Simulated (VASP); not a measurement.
A run of VASP 6.6.1 is set up as follows.

The input INCAR:

```
SYSTEM = Ta4C3
ALGO     = Normal         ! electronic algorithm
EDIFF    = 1E-6           ! SCF threshold, eV
ENCUT    = 520            ! plane-wave cutoff, eV
GGA      = PS             ! functional
ISIF     = 2              ! what is computed and relaxed
ISMEAR   = 0              ! smearing method
LASPH    = .True.         ! aspherical terms in the spheres
LCHARG   = .False.        ! write CHGCAR
LREAL    = .False.        ! projectors in reciprocal space
LWAVE    = .False.        ! write WAVECAR
NBANDS   = 37             ! bands
NELM     = 60             ! most SCF steps
PREC     = Accurate       ! precision mode
SIGMA    = 0.15           ! smearing width, eV
```

KPOINTS

```
k-points
0
Gamma
  10 10 10
  0 0 0
```

Contents of POSCAR:

```
Ta4C3
1.0
    4.4026021986      0.0000000000      0.0000000000
    0.0000000000      4.4026021986      0.0000000000
    0.0000000000      0.0000000000      4.4026021986
Ta C
4 3
Direct
    0.0000000000      0.5000000000      0.5000000000
    0.5000000000      0.0000000000      0.5000000000
    0.5000000000      0.5000000000      0.0000000000
    0.0000000000      0.0000000000      0.0000000000
    0.5000000000      0.0000000000     -0.0085176898
    0.0000000000      0.5000000000     -0.0085176898
    0.0000000000      0.0000000000      0.4914823102
```

Potentials or basis: VASP PAW PBE potentials, release 64 (Ta_pv, C).

Run with:

```bash
$ cat potpaw_PBE.64/Ta_pv/POTCAR potpaw_PBE.64/C/POTCAR > POTCAR
$ mpirun -np 1 vasp_std > vasp.out
```

Question: What does it give for the largest force?

Answer: 0.585 eV/Å.

Question: Predict the band gap on the k mesh.

Answer: Zero (bands 28 and 29 overlap by 1.00 eV).

Question: What does it give for the pressure?

Answer: 0.9 GPa.

Forces in eV/Å, atoms in the order of the input:
```
Ta   0.000  0.000 -0.528
Ta   0.000  0.000 -0.528
Ta   0.000  0.000 -0.116
Ta   0.000  0.000 -0.398
C    0.000  0.000  0.493
C    0.000  0.000  0.493
C    0.000  0.000  0.585
```

Caveat: the cell differs from its parent crystal (all C atoms moved +0.037 Å, as atom 5 towards its neighbour atom 2 (Ta) at 2.201 Å); the PAW data sets were made with another functional, which shifts forces and pressure a little; spin-orbit coupling is left out, which moves the levels of the heavy elements.

The PBEsol single point behind this (7 atoms in its input) took 4.4 min (wall time) on one MPI rank of Intel Xeon Platinum 8124M (Skylake/Cascade Lake). The host was shared, so the time is rough.
